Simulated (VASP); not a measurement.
# Ba2Hf (Fd-3m) in VASP: single point with PBE

Aim: the single point of Ba2Hf with PBE.

All numbers are computed with VASP 6.6.1; they aren't measurements. Logs are shortened: lines on timing, memory, paths and dates and some standing lists are left out, and cuts for length are marked.

### 1 The cell of the first run

The structure is cubic, space group Fd-3m (No. 227). Conventional cell: a = 9.149 Å, b = 9.149 Å, c = 9.149 Å, α = 90.00°, β = 90.00°, γ = 90.00°. Ba (site symmetry -3m) has 6 Ba at 3.23 Å and 6 Hf at 3.79 Å within 4.3 Å. Within 5.0 Å of Hf (site symmetry -43m) lie 12 Ba at 3.79 Å and 4 Hf at 3.96 Å.

### 2 Single point, PBE

Input file INCAR:

```
SYSTEM = Ba2Hf
  ALGO = Normal
  EDIFF = 1E-6
  ENCUT = 500
  GGA = PE
  GGA_COMPAT = .False.
  ISIF = 2
  ISMEAR = 0
  LASPH = .True.
  LCHARG = .False.
  LREAL = .False.
  LWAVE = .False.
  NBANDS = 39
  NELM = 120
  PREC = Accurate
  SIGMA = 0.1
```

Input file KPOINTS:

```
k-points
0
Gamma
  4 4 4
  0 0 0
```

Input file POSCAR:

```
Ba2Hf
1.0
    0.0000000000      4.5742805639      4.5742805639
    4.5742805639      0.0000000000      4.5742805639
    4.5742805639      4.5742805639      0.0000000000
Ba Hf
4 2
Direct
    0.6250000000      0.6250000000      0.6250000000
    0.1250000000      0.6250000000      0.6250000000
    0.6250000000      0.6250000000      0.1250000000
    0.6250000000      0.1250000000      0.6250000000
    0.0000000000      0.0000000000      0.0000000000
    0.2500000000      0.2500000000      0.2500000000
```

Potentials or basis: VASP PAW PBE potentials, release 64 (Ba_sv, Hf_pv).

On the command line:

```bash
cat potpaw_PBE.64/Ba_sv/POTCAR potpaw_PBE.64/Hf_pv/POTCAR > POTCAR
mpirun -np 1 vasp_std > vasp.out
```

OUTCAR:

```text
SYSTEM = Ba2Hf
   EDIFF = 1E-6
   ENCUT = 500
   GGA = PE
   ISIF = 2
   ISMEAR = 0
   LASPH = .True.
   LREAL = .False.
   NELM = 120
   PREC = Accurate

 ion  position               nearest neighbor table
   1  0.625  0.625  0.625-   2 3.23   3 3.23   4 3.23   3 3.23   4 3.23   2 3.23   6 3.79   5 3.79
                             6 3.79   5 3.79   6 3.79   5 3.79
   2  0.125  0.625  0.625-   1 3.23   3 3.23   4 3.23   1 3.23   3 3.23   4 3.23   5 3.79   6 3.79
                             6 3.79   5 3.79   5 3.79   6 3.79
   3  0.625  0.625  0.125-   1 3.23   1 3.23   2 3.23   4 3.23   4 3.23   2 3.23   6 3.79   5 3.79
                             6 3.79   5 3.79   6 3.79   5 3.79
   4  0.625  0.125  0.625-   1 3.23   3 3.23   1 3.23   2 3.23   3 3.23   2 3.23   5 3.79   6 3.79
                             6 3.79   5 3.79   6 3.79   5 3.79
   5  0.000  0.000  0.000-   1 3.79   3 3.79   1 3.79   3 3.79   2 3.79   4 3.79   2 3.79   4 3.79
                             4 3.79   1 3.79   3 3.79   2 3.79
   6  0.250  0.250  0.250-   2 3.79   4 3.79   2 3.79   4 3.79   1 3.79   3 3.79   1 3.79   3 3.79
                             1 3.79   3 3.79   2 3.79   4 3.79

  LATTYP: Found a face centered cubic cell.
 ALAT       =     9.1485611278

  Lattice vectors:

 A1 = (   0.0000000000,   4.5742805639,   4.5742805639)
 A2 = (   4.5742805639,   0.0000000000,   4.5742805639)
 A3 = (   4.5742805639,   4.5742805639,   0.0000000000)

Analysis of symmetry for initial positions (statically):
=====================================================================
 Subroutine PRICEL returns:
 Original cell was already a primitive cell.

 Routine SETGRP: Setting up the symmetry group for a
 face centered cubic supercell.

 Subroutine GETGRP returns: Found 48 space group operations
 (whereof 24 operations were pure point group operations)
 out of a pool of 48 trial point group operations.

The static configuration has the point symmetry T_d .
 The point group associated with its full space group is O_h .

Analysis of symmetry for dynamics (positions and initial velocities):
=====================================================================
 Subroutine PRICEL returns:
 Original cell was already a primitive cell.

 Routine SETGRP: Setting up the symmetry group for a
 face centered cubic supercell.

 Subroutine GETGRP returns: Found 48 space group operations
 (whereof 24 operations were pure point group operations)
 out of a pool of 48 trial point group operations.

The dynamic configuration has the point symmetry T_d .
 The point group associated with its full space group is O_h .

 Subroutine INISYM returns: Found 48 space group operations
 (whereof 24 operations are pure point group operations),
 and found     1 'primitive' translations

----------------------------------------------------------------------------------------

                                     Primitive cell

  volume of cell :     191.4249

  direct lattice vectors                    reciprocal lattice vectors
     0.000000000  4.574280564  4.574280564    -0.109306806  0.109306806  0.109306806
     4.574280564  0.000000000  4.574280564     0.109306806 -0.109306806  0.109306806
     4.574280564  4.574280564  0.000000000     0.109306806  0.109306806 -0.109306806

  length of vectors
     6.469009612  6.469009612  6.469009612     0.189324942  0.189324942  0.189324942

  position of ions in fractional coordinates (direct lattice)
     0.625000000  0.625000000  0.625000000
     0.125000000  0.625000000  0.625000000
     0.625000000  0.625000000  0.125000000
     0.625000000  0.125000000  0.625000000
     0.000000000  0.000000000  0.000000000
     0.250000000  0.250000000  0.250000000

  ion indices of the primitive-cell ions
   primitive index   ion index
                 1           1
                 2           2
                 3           3
                 4           4
                 5           5
                 6           6

----------------------------------------------------------------------------------------

 KPOINTS: k-points

Automatic generation of k-mesh.
 Grid dimensions read from file:
 generate k-points for:    4    4    4

 Generating k-lattice:

  Cartesian coordinates                     Fractional coordinates (reciprocal lattice)
    -0.027326702  0.027326702  0.027326702     0.250000000  0.000000000  0.000000000
     0.027326702 -0.027326702  0.027326702     0.000000000  0.250000000  0.000000000
     0.027326702  0.027326702 -0.027326702     0.000000000  0.000000000  0.250000000

  Length of vectors
     0.047331236  0.047331236  0.047331236

  Shift w.r.t. Gamma in fractional coordinates (k-lattice)
     0.000000000  0.000000000  0.000000000

 Subroutine IBZKPT returns following result:
 ===========================================

 Found      8 irreducible k-points:

 Following reciprocal coordinates:
            Coordinates               Weight
  0.000000  0.000000  0.000000      1.000000
  0.250000  0.000000  0.000000      8.000000
  0.500000  0.000000  0.000000      4.000000
  0.250000  0.250000  0.000000      6.000000
  0.500000  0.250000  0.000000     24.000000
 -0.250000  0.250000  0.000000     12.000000
  0.500000  0.500000  0.000000      3.000000
 -0.250000  0.500000  0.250000      6.000000
   k-points           NKPTS =      8   k-points in BZ     NKDIM =      8   number of bands    NBANDS=     39
   number of dos      NEDOS =    301   number of ions     NIONS =      6
   total plane-waves  NPLWV = 110592
   dimension x,y,z NGX =    48 NGY =   48 NGZ =   48
   dimension x,y,z NGXF=    96 NGYF=   96 NGZF=   96
   ions per type =               4   2
   NGX,Y,Z   is equivalent  to a cutoff of  12.34, 12.34, 12.34 a.u.
   NGXF,Y,Z  is equivalent  to a cutoff of  24.67, 24.67, 24.67 a.u.
 SYSTEM =  Ba2Hf
   PREC   = accura    normal or accurate (medium, high low for compatibility)
   ISTART =      0    job   : 0-new  1-cont  2-samecut
   ICHARG =      2    charge: 1-file 2-atom 10-const
   ISPIN  =      1    spin polarized calculation?
   LNONCOLLINEAR =      F non collinear calculations
   LSORBIT =      F    spin-orbit coupling
   LASPH  =      T    aspherical Exc in radial PAW
   ENCUT  =  500.0 eV  36.75 Ry    6.06 a.u.  11.79 11.79 11.79*2*pi/ulx,y,z
   NELM   =    120;   NELMIN=  2; NELMDL= -5     # of ELM steps
   EDIFF  = 0.1E-05   stopping-criterion for ELM
   LREAL  =      F    real-space projection
   EDIFFG = 0.1E-04   stopping-criterion for IOM
   NSW    =      0    number of steps for IOM
   IBRION =     -1    ionic relax: 0-MD 1-quasi-New 2-CG
   NFREE  =      0    steps in history (QN), initial steepest desc. (CG)
   ISIF   =      2    stress and relaxation
   ISYM   =      2    0-nonsym 1-usesym 2-fastsym
   POTIM  = 0.5000    time-step for ionic-motion
   TEBEG  =    0.0;   TEEND  =   0.0 temperature during run
   PSTRESS=    0.0 pullay stress
   NELECT =      60.0000    total number of electrons
   NUPDOWN=      -1.0000    fix difference up-down
   EMIN   =  10.00;   EMAX   =-10.00  energy-range for DOS
   EFERMI =   0.00;   METHOD = LEGACY
   ISMEAR =     0;   SIGMA  =   0.10  broadening in eV -4-tet -1-fermi 0-gaus
   EFERMI_NEDOS =   21; number of points for ismear=-14 and -15
   IALGO  =     38    algorithm
   IMIX   =      4    mixing-type and parameters
     AMIX     =   0.40;   BMIX     =  1.00
     AMIX_MAG =   1.60;   BMIX_MAG =  1.00
  volume/ion in A,a.u.               =      31.90       215.30
  Fermi-wavevector in a.u.,A,eV,Ry     =   1.112054  2.101477 16.825829  1.236664
  Thomas-Fermi vector in A             =   2.248624
   LORBIT       =      0    0 simple, 1 ext, 2 COOP (PROOUT), +10 PAW based schemes
   GGA     = PE    functional components
   LHFCALC =     F    Hartree Fock is set to
   AEXX    =    0.0000 exact exchange contribution
   IVDW    =     0    specifies the selected vdW correction
   LEPSILON=     F    determine dielectric tensor
   LRPA    =     F    only Hartree local field effects (RPA)
 non-spin polarized calculation
 Gauss-broadening in eV      SIGMA  =   0.10
  energy-cutoff  :      500.00
  volume of cell :      191.42
 maximum number of plane-waves:      4909
   NGX = 23   NGY = 23   NGZ = 23

 number of electron      59.9999999 magnetization

 Free energy of the ion-electron system (eV)
  ---------------------------------------------------
  ext. energy  EPLUGINS =         0.00000000
  ---------------------------------------------------
  free energy    TOTEN  =       -19.27776096 eV

  energy without entropy =      -19.21528269  energy(sigma->0) =      -19.24652183

 E-fermi :   4.0342     XC(G=0):  -9.8722

 val. band max:        3.9713825420   @ k =   0.5000   0.2500   0.0000
 cond. band min:       4.0614923938   @ k =   0.5000   0.2500   0.0000
 fundamental gap:      0.0901098518
 Fermi energy:         4.0342007196

 k-point     1 :       0.0000    0.0000    0.0000
  band No.  band energies     occupation
      1     -27.5907      2.00000
      2     -27.5907      2.00000
      3     -27.5907      2.00000
      4     -27.5717      2.00000
      5     -27.5717      2.00000
      6     -27.5717      2.00000
[... 31 lines left out ...]
     38       5.0817      0.00000
     39       6.0974      0.00000

 k-point     2 :       0.2500    0.0000    0.0000
  band No.  band energies     occupation
      1     -27.5916      2.00000
      2     -27.5916      2.00000
      3     -27.5905      2.00000
      4     -27.5727      2.00000
      5     -27.5708      2.00000
      6     -27.5708      2.00000
[... 31 lines left out ...]
     38       5.8484      0.00000
     39       5.8486      0.00000

 k-point     3 :       0.5000    0.0000    0.0000
  band No.  band energies     occupation
      1     -27.5924      2.00000
      2     -27.5924      2.00000
      3     -27.5909      2.00000
      4     -27.5732      2.00000
      5     -27.5700      2.00000
      6     -27.5700      2.00000
[... 160 lines left out ...]
 k-point     7 :       0.5000    0.5000    0.0000
  band No.  band energies     occupation
      1     -27.5945      2.00000
      2     -27.5945      2.00000
      3     -27.5819      2.00000
      4     -27.5819      2.00000
      5     -27.5683      2.00000
      6     -27.5683      2.00000
[... 31 lines left out ...]
     38       5.6689      0.00000
     39       6.9391      0.00000

 k-point     8 :      -0.2500    0.5000    0.2500
  band No.  band energies     occupation
      1     -27.5949      2.00000
      2     -27.5949      2.00000
      3     -27.5815      2.00000
      4     -27.5815      2.00000
      5     -27.5684      2.00000
      6     -27.5684      2.00000
[... 31 lines left out ...]
     38       5.4103      0.00000
     39       5.8008      0.00000

------------------------ aborting loop because EDIFF is reached ----------------------------------------

  FORCE on cell =-STRESS in cart. coord.  units (eV):
  Direction    XX          YY          ZZ          XY          YZ          ZX
  --------------------------------------------------------------------------------------
  -------------------------------------------------------------------------------------
  Total        8.0544544      8.0544544      8.0544544     -0.0000000      0.0000000     -0.0000000
  in kB       67.4137243     67.4137243     67.4137243     -0.0000000      0.0000000     -0.0000000
  external PRESSURE =      67.4137243 kB  Pullay stress =       0.0000000 kB

 VOLUME and BASIS-vectors are now :
 -----------------------------------------------------------------------------
  energy-cutoff  :      500.00
  volume of cell :      191.42
      direct lattice vectors                 reciprocal lattice vectors
     0.000000000  4.574280564  4.574280564    -0.109306806  0.109306806  0.109306806
     4.574280564  0.000000000  4.574280564     0.109306806 -0.109306806  0.109306806
     4.574280564  4.574280564  0.000000000     0.109306806  0.109306806 -0.109306806

 POSITION                                       TOTAL-FORCE (eV/Angst)
 -----------------------------------------------------------------------------------
      5.71785      5.71785      5.71785        -0.000000     -0.000000      0.000000
      5.71785      3.43071      3.43071        -0.000000     -0.000000     -0.000000
      3.43071      3.43071      5.71785        -0.000000     -0.000000      0.000000
      3.43071      5.71785      3.43071        -0.000000     -0.000000      0.000000
      0.00000      0.00000      0.00000        -0.000000     -0.000000     -0.000000
      2.28714      2.28714      2.28714         0.000000      0.000000      0.000000
 -----------------------------------------------------------------------------------
    total drift:                                0.000000     -0.000000     -0.000000

  FREE ENERGIE OF THE ION-ELECTRON SYSTEM (eV)
  ---------------------------------------------------
  free  energy   TOTEN  =       -19.2777609636 eV

  energy  without entropy=      -19.2152826898  energy(sigma->0) =      -19.24652183
```

It took 57 s on 1 thread of Intel Xeon 8481C, shared host; peak memory 0.33 GiB.

Results:

| Property | Result |
| --- | --- |
| Free energy | -19.2778 eV |
| Pressure | 6.7 GPa |
| Band gap on the k mesh | zero (bands 30 and 31 overlap by 0.26 eV) |

Levels at points of the mesh, in eV from the Fermi level:
```tsv
k point	band 27	band 28	band 29	band 30	band 31	band 32	band 33	band 34
(0.00, 0.00, 0.00)	-1.43	-1.00	-1.00	-1.00	0.41	0.41	0.45	0.45
(0.50, 0.00, 0.00)	-0.49	-0.49	-0.26	-0.26	-0.16	-0.16	0.95	0.95
(0.50, 0.50, 0.00)	-0.55	-0.55	-0.38	-0.38	0.28	0.28	0.52	0.52
```

Caveat: the cell stands under pressure; spin-orbit coupling is left out, which moves the levels of the heavy elements.

The gap in the log of VASP goes by the Fermi energy; the results here count the filled bands.